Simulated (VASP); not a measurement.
# Sc (Fm-3m) in VASP: a series of runs

Sc is run at these levels: PBE; tasks: single point.

Program: VASP 6.6.1. These are calculated values, not measurements. Logs are shortened: lines on timing, memory, paths and dates and some standing lists are left out, and cuts for length are marked.

### 1 The cell of the first run

Symmetry: Fm-3m, No. 225, cubic system. Conventional cell: a = 4.865 Å, b = 4.865 Å, c = 4.865 Å, α = 90.00°, β = 90.00°, γ = 90.00°. Within 4.5 Å of Sc (site symmetry m-3m) lie 12 Sc at 3.44 Å.

This isn't the form of Sc at room conditions, which is hcp.

### 2 Single point, PBE (Al replaced by Sc, lengths x 1.243, strained)

Contents of INCAR:

```
SYSTEM = Sc
  ALGO = Normal
  EDIFF = 1E-6
  ENCUT = 500
  GGA = PE
  GGA_COMPAT = .FALSE.
  ISIF = 2
  ISMEAR = 0
  LASPH = .TRUE.
  LCHARG = .FALSE.
  LREAL = .FALSE.
  LWAVE = .FALSE.
  NBANDS = 12
  NELM = 120
  PREC = Accurate
  SIGMA = 0.1
```

Contents of KPOINTS:

```
k-points
0
G
  6 6 6
  0 0 0
```

Contents of POSCAR:

```
Sc
1.0
    0.0000000000      2.4326111912      2.4326111912
    2.4326111912      0.0000000000      2.4326111912
    2.4326111912      2.4326111912      0.0000000000
Sc
1
Direct
    0.0000000000      0.0000000000      0.0000000000
```

Potentials or basis: VASP PAW PBE potentials, release 64 (Sc_sv).

On the command line:

```console
$ cat potpaw_PBE.64/Sc_sv/POTCAR > POTCAR
$ mpirun -np 1 vasp_std > vasp.out
```

OUTCAR:

```text
SYSTEM = Sc
   EDIFF = 1E-6
   ENCUT = 500
   GGA = PE
   ISIF = 2
   ISMEAR = 0
   LASPH = .TRUE.
   LREAL = .FALSE.
   NELM = 120
   PREC = Accurate

 ion  position               nearest neighbor table
   1  0.000  0.000  0.000-

  LATTYP: Found a face centered cubic cell.
 ALAT       =     4.8652223824

  Lattice vectors:

 A1 = (   0.0000000000,   2.4326111912,   2.4326111912)
 A2 = (   2.4326111912,   0.0000000000,   2.4326111912)
 A3 = (   2.4326111912,   2.4326111912,   0.0000000000)

Analysis of symmetry for initial positions (statically):
=====================================================================
 Subroutine PRICEL returns:
 Original cell was already a primitive cell.

 Routine SETGRP: Setting up the symmetry group for a
 face centered cubic supercell.

 Subroutine GETGRP returns: Found 48 space group operations
 (whereof 48 operations were pure point group operations)
 out of a pool of 48 trial point group operations.

The static configuration has the point symmetry O_h .

Analysis of symmetry for dynamics (positions and initial velocities):
=====================================================================
 Subroutine PRICEL returns:
 Original cell was already a primitive cell.

 Routine SETGRP: Setting up the symmetry group for a
 face centered cubic supercell.

 Subroutine GETGRP returns: Found 48 space group operations
 (whereof 48 operations were pure point group operations)
 out of a pool of 48 trial point group operations.

The dynamic configuration has the point symmetry O_h .

 Subroutine INISYM returns: Found 48 space group operations
 (whereof 48 operations are pure point group operations),
 and found     1 'primitive' translations

----------------------------------------------------------------------------------------

                                     Primitive cell

  volume of cell :      28.7904

  direct lattice vectors                    reciprocal lattice vectors
     0.000000000  2.432611191  2.432611191    -0.205540450  0.205540450  0.205540450
     2.432611191  0.000000000  2.432611191     0.205540450 -0.205540450  0.205540450
     2.432611191  2.432611191  0.000000000     0.205540450  0.205540450 -0.205540450

  length of vectors
     3.440231739  3.440231739  3.440231739     0.356006503  0.356006503  0.356006503

  position of ions in fractional coordinates (direct lattice)
     0.000000000  0.000000000  0.000000000

  ion indices of the primitive-cell ions
   primitive index   ion index
                 1           1

----------------------------------------------------------------------------------------

 KPOINTS: k-points

Automatic generation of k-mesh.
 Grid dimensions read from file:
 generate k-points for:    6    6    6

 Generating k-lattice:

  Cartesian coordinates                     Fractional coordinates (reciprocal lattice)
    -0.034256742  0.034256742  0.034256742     0.166666667  0.000000000  0.000000000
     0.034256742 -0.034256742  0.034256742     0.000000000  0.166666667  0.000000000
     0.034256742  0.034256742 -0.034256742     0.000000000  0.000000000  0.166666667

  Length of vectors
     0.059334417  0.059334417  0.059334417

  Shift w.r.t. Gamma in fractional coordinates (k-lattice)
     0.000000000  0.000000000  0.000000000

 Subroutine IBZKPT returns following result:
 ===========================================

 Found     16 irreducible k-points:

 Following reciprocal coordinates:
            Coordinates               Weight
  0.000000  0.000000  0.000000      1.000000
  0.166667  0.000000  0.000000      8.000000
  0.333333  0.000000  0.000000      8.000000
  0.500000  0.000000  0.000000      4.000000
  0.166667  0.166667  0.000000      6.000000
  0.333333  0.166667  0.000000     24.000000
[... 8 lines left out ...]
 -0.333333  0.333333  0.166667     24.000000
 -0.333333  0.500000  0.166667     12.000000
   k-points           NKPTS =     16   k-points in BZ     NKDIM =     16   number of bands    NBANDS=     12
   number of dos      NEDOS =    301   number of ions     NIONS =      1
   total plane-waves  NPLWV =  21952
   dimension x,y,z NGX =    28 NGY =   28 NGZ =   28
   dimension x,y,z NGXF=    56 NGYF=   56 NGZF=   56
   ions per type =               1
   NGX,Y,Z   is equivalent  to a cutoff of  13.53, 13.53, 13.53 a.u.
   NGXF,Y,Z  is equivalent  to a cutoff of  27.06, 27.06, 27.06 a.u.
 SYSTEM =  Sc
   PREC   = accura    normal or accurate (medium, high low for compatibility)
   ISTART =      0    job   : 0-new  1-cont  2-samecut
   ICHARG =      2    charge: 1-file 2-atom 10-const
   ISPIN  =      1    spin polarized calculation?
   LNONCOLLINEAR =      F non collinear calculations
   LSORBIT =      F    spin-orbit coupling
   LASPH  =      T    aspherical Exc in radial PAW
   ENCUT  =  500.0 eV  36.75 Ry    6.06 a.u.   6.27  6.27  6.27*2*pi/ulx,y,z
   NELM   =    120;   NELMIN=  2; NELMDL= -5     # of ELM steps
   EDIFF  = 0.1E-05   stopping-criterion for ELM
   LREAL  =      F    real-space projection
   EDIFFG = 0.1E-04   stopping-criterion for IOM
   NSW    =      0    number of steps for IOM
   IBRION =     -1    ionic relax: 0-MD 1-quasi-New 2-CG
   NFREE  =      0    steps in history (QN), initial steepest desc. (CG)
   ISIF   =      2    stress and relaxation
   ISYM   =      2    0-nonsym 1-usesym 2-fastsym
   POTIM  = 0.5000    time-step for ionic-motion
   TEBEG  =    0.0;   TEEND  =   0.0 temperature during run
   PSTRESS=    0.0 pullay stress
   NELECT =      11.0000    total number of electrons
   NUPDOWN=      -1.0000    fix difference up-down
   EMIN   =  10.00;   EMAX   =-10.00  energy-range for DOS
   EFERMI =   0.00;   METHOD = LEGACY
   ISMEAR =     0;   SIGMA  =   0.10  broadening in eV -4-tet -1-fermi 0-gaus
   EFERMI_NEDOS =   21; number of points for ismear=-14 and -15
   IALGO  =     38    algorithm
   IMIX   =      4    mixing-type and parameters
     AMIX     =   0.40;   BMIX     =  1.00
     AMIX_MAG =   1.60;   BMIX_MAG =  1.00
  volume/ion in A,a.u.               =      28.79       194.29
  Fermi-wavevector in a.u.,A,eV,Ry     =   1.187927  2.244856 19.200136  1.411170
  Thomas-Fermi vector in A             =   2.324068
   LORBIT       =      0    0 simple, 1 ext, 2 COOP (PROOUT), +10 PAW based schemes
   GGA     = PE    functional components
   LHFCALC =     F    Hartree Fock is set to
   AEXX    =    0.0000 exact exchange contribution
   IVDW    =     0    specifies the selected vdW correction
   LEPSILON=     F    determine dielectric tensor
   LRPA    =     F    only Hartree local field effects (RPA)
 non-spin polarized calculation
 Gauss-broadening in eV      SIGMA  =   0.10
  energy-cutoff  :      500.00
  volume of cell :       28.79
 maximum number of plane-waves:       751
 NGX is ok and might be reduce to    28

 number of electron      10.9999999 magnetization

 Free energy of the ion-electron system (eV)
  ---------------------------------------------------
  ext. energy  EPLUGINS =         0.00000000
  ---------------------------------------------------
  free energy    TOTEN  =        -6.12661262 eV

  energy without entropy =       -6.11929064  energy(sigma->0) =       -6.12295163

 E-fermi :   2.8592     XC(G=0):  -9.2762

 val. band max:        2.8014211048   @ k =   0.3333   0.3333   0.0000
 cond. band min:       2.8902270096   @ k =   0.5000   0.0000   0.0000
 fundamental gap:      0.0888059048
 Fermi energy:         2.8592412611

 k-point     1 :       0.0000    0.0000    0.0000
  band No.  band energies     occupation
      1     -46.9978      2.00000
      2     -25.4771      2.00000
      3     -25.4771      2.00000
      4     -25.4771      2.00000
      5      -1.9923      2.00000
      6       4.2247      0.00000
      7       4.2247      0.00000
      8       4.2247      0.00000
      9       5.3320      0.00000
     10       5.3320      0.00000
     11      14.5590      0.00000
     12      17.3233      0.00000

 k-point     2 :       0.1667    0.0000    0.0000
  band No.  band energies     occupation
      1     -46.9905      2.00000
      2     -25.5345      2.00000
      3     -25.4849      2.00000
      4     -25.4849      2.00000
      5      -1.3938      2.00000
      6       3.8569      0.00000
      7       4.3813      0.00000
      8       4.3813      0.00000
      9       5.2618      0.00000
     10       5.2618      0.00000
     11      13.7040      0.00000
     12      15.2330      0.00000

 k-point     3 :       0.3333    0.0000    0.0000
  band No.  band energies     occupation
      1     -46.9758      2.00000
      2     -25.6478      2.00000
      3     -25.5005      2.00000
      4     -25.5005      2.00000
      5       0.1335      2.00000
      6       3.2154      0.00000
      7       4.2934      0.00000
      8       4.2934      0.00000
      9       5.6592      0.00000
     10       5.6592      0.00000
     11      10.1539      0.00000
     12      14.5226      0.00000
[... 166 lines left out ...]
 k-point    15 :      -0.3333    0.3333    0.1667
  band No.  band energies     occupation
      1     -46.9612      2.00000
      2     -25.6526      2.00000
      3     -25.5962      2.00000
      4     -25.5405      2.00000
      5       2.4540      2.00000
      6       2.4805      2.00000
      7       3.3137      0.00000
      8       4.9189      0.00000
      9       5.9487      0.00000
     10       7.6275      0.00000
     11       8.2004      0.00000
     12      11.2159      0.00000

 k-point    16 :      -0.3333    0.5000    0.1667
  band No.  band energies     occupation
      1     -46.9588      2.00000
      2     -25.6578      2.00000
      3     -25.5925      2.00000
      4     -25.5612      2.00000
      5       2.1440      2.00000
      6       2.6891      1.98389
      7       3.4996      0.00000
      8       5.2818      0.00000
      9       6.2297      0.00000
     10       7.5722      0.00000
     11       9.5203      0.00000
     12       9.6523      0.00000

------------------------ aborting loop because EDIFF is reached ----------------------------------------

  FORCE on cell =-STRESS in cart. coord.  units (eV):
  Direction    XX          YY          ZZ          XY          YZ          ZX
  --------------------------------------------------------------------------------------
  -------------------------------------------------------------------------------------
  Total       -1.1296780     -1.1296780     -1.1296780      0.0000000      0.0000000      0.0000000
  in kB      -62.8661949    -62.8661949    -62.8661949      0.0000000      0.0000000      0.0000000
  external PRESSURE =     -62.8661949 kB  Pullay stress =       0.0000000 kB

 VOLUME and BASIS-vectors are now :
 -----------------------------------------------------------------------------
  energy-cutoff  :      500.00
  volume of cell :       28.79
      direct lattice vectors                 reciprocal lattice vectors
     0.000000000  2.432611191  2.432611191    -0.205540450  0.205540450  0.205540450
     2.432611191  0.000000000  2.432611191     0.205540450 -0.205540450  0.205540450
     2.432611191  2.432611191  0.000000000     0.205540450  0.205540450 -0.205540450

 POSITION                                       TOTAL-FORCE (eV/Angst)
 -----------------------------------------------------------------------------------
      0.00000      0.00000      0.00000        -0.000000     -0.000000     -0.000000
 -----------------------------------------------------------------------------------
    total drift:                               -0.000000     -0.000000     -0.000000

  FREE ENERGIE OF THE ION-ELECTRON SYSTEM (eV)
  ---------------------------------------------------
  free  energy   TOTEN  =        -6.1266126203 eV

  energy  without entropy=       -6.1192906383  energy(sigma->0) =       -6.12295163
```

Wall time 6.8 s (1 thread of AMD EPYC 7R43 (Zen 3), shared host); peak memory 0.11 GiB.

Results:

| Item | Value |
| --- | --- |
| Free energy | -6.1266 eV |
| Pressure | -6.3 GPa |
| Band gap on the k mesh | zero (an odd number of electrons rules out a gap without spin polarisation) |

Levels at points of the mesh, in eV from the Fermi level:
| k point | band 3 | band 4 | band 5 | band 6 | band 7 | band 8 |
| --- | --- | --- | --- | --- | --- | --- |
| (0.00, 0.00, 0.00) | -28.34 | -28.34 | -4.85 | 1.37 | 1.37 | 1.37 |
| (0.50, 0.00, 0.00) | -28.37 | -28.37 | -1.59 | 0.03 | 1.29 | 1.29 |
| (0.50, 0.50, 0.00) | -28.42 | -28.42 | -1.22 | -0.44 | 1.48 | 3.18 |

Caveat: the k points lie up to 0.37 Å⁻¹ apart, too coarse for converged energies and pressures of a metal; the cell differs from its parent crystal (Al replaced by Sc, lengths x 1.243, strained).

### 3 Single point, PBE (Al replaced by Sc, lengths x 1.243, strained)

Contents of INCAR:

```
SYSTEM = Sc
ALGO = Normal
EDIFF = 1E-6
ENCUT = 500
GGA = PE
GGA_COMPAT = .FALSE.
ISIF = 2
ISMEAR = 0
LASPH = .TRUE.
LCHARG = .TRUE.
LELF = .TRUE.
LREAL = .FALSE.
LVHAR = .TRUE.
LWAVE = .FALSE.
NBANDS = 12
NELM = 120
PREC = Accurate
SIGMA = 0.1
```

Contents of KPOINTS:

```
k-points
0
G
  14 14 14
  0 0 0
```

POSCAR is that of step 2.

Potentials or basis: VASP PAW PBE potentials, release 64 (Sc_sv).

On the command line:

```console
$ cat potpaw_PBE.64/Sc_sv/POTCAR > POTCAR
$ mpirun -np 1 vasp_std > vasp.out
```

Run time: 34 s. Hardware: 1 thread of AMD EPYC 7R43 (Zen 3), shared host; peak memory 0.14 GiB.

It converged, with:

```
Free energy            : -6.1188 eV
Pressure               : -6.2 GPa
Band gap on the k mesh : zero (an odd number of electrons rules out a gap without spin polarisation)
```

Levels at points of the mesh, in eV from the Fermi level:
```tsv
k point	band 2	band 3	band 4	band 5	band 6	band 7	band 8	band 9
(0.00, 0.00, 0.00)	-28.34	-28.34	-28.34	-4.85	1.36	1.36	1.36	2.47
(0.50, 0.00, 0.00)	-28.56	-28.37	-28.37	-1.59	0.03	1.29	1.29	3.19
(0.50, 0.50, 0.00)	-28.55	-28.42	-28.42	-1.23	-0.44	1.48	3.18	3.37
```

Caveat: the cell differs from its parent crystal (Al replaced by Sc, lengths x 1.243, strained); the cell stands under tension.

The gap in the log of VASP goes by the Fermi energy; the results here count the filled bands.